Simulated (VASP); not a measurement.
Wanted: the native input for a VASP 6.6.1 run.

| Property | Result |
| --- | --- |
| Task | single point |
| Functional | LDA |
| Potentials or basis | VASP PAW LDA potentials, release 64 (Sr_sv, O) |
| Cutoff | 600 eV |
| k mesh | 8 × 8 × 8 |
| Occupations | gaussian, width 0.01 eV |
| Spin | no spin polarisation |
| Dipole correction | no |
| Further INCAR settings | ALGO = Normal; EDIFF = 1e-06; NBANDS = 15 |

The structure of SrO lies in POSCAR:

```
SrO
1.0
    0.0000000000      2.5068614290      2.5068614290
    2.5068614290      0.0000000000      2.5068614290
    2.5068614290      2.5068614290      0.0000000000
Sr O
1 1
Direct
    0.0000000000      0.0000000000      0.0000000000
    0.5000000000      0.5000000000      0.5000000000
```

These files were run (other wordings do the same):

INCAR

```
SYSTEM = SrO
  PREC = Accurate
  ENCUT = 600
  EDIFF = 1E-6
  ISMEAR = 0
  SIGMA = 0.01
  LREAL = .False.
  LASPH = .True.
  NELM = 120
  ALGO = Normal
  ISIF = 2
  LWAVE = .False.
  LCHARG = .False.
  GGA = CA
  NBANDS = 15
  GGA_COMPAT = .False.
```

KPOINTS

```
regular mesh
0
Gamma
  8 8 8
  0 0 0
```

Potentials or basis: VASP PAW LDA potentials, release 64 (Sr_sv, O).

The run is started by

```sh
$ cat potpaw_LDA.64/Sr_sv/POTCAR potpaw_LDA.64/O/POTCAR > POTCAR
$ mpirun -np 1 vasp_std > vasp.out
```

It gave:

```
Pressure               : 4.2 GPa
Band gap on the k mesh : 3.03 eV (least direct gap 3.05 eV)
```

Caveat: the cell stands under pressure.

Wall time 13 s on 1 thread of Intel Xeon 8481C, on a shared host, peak memory 0.15 GiB.
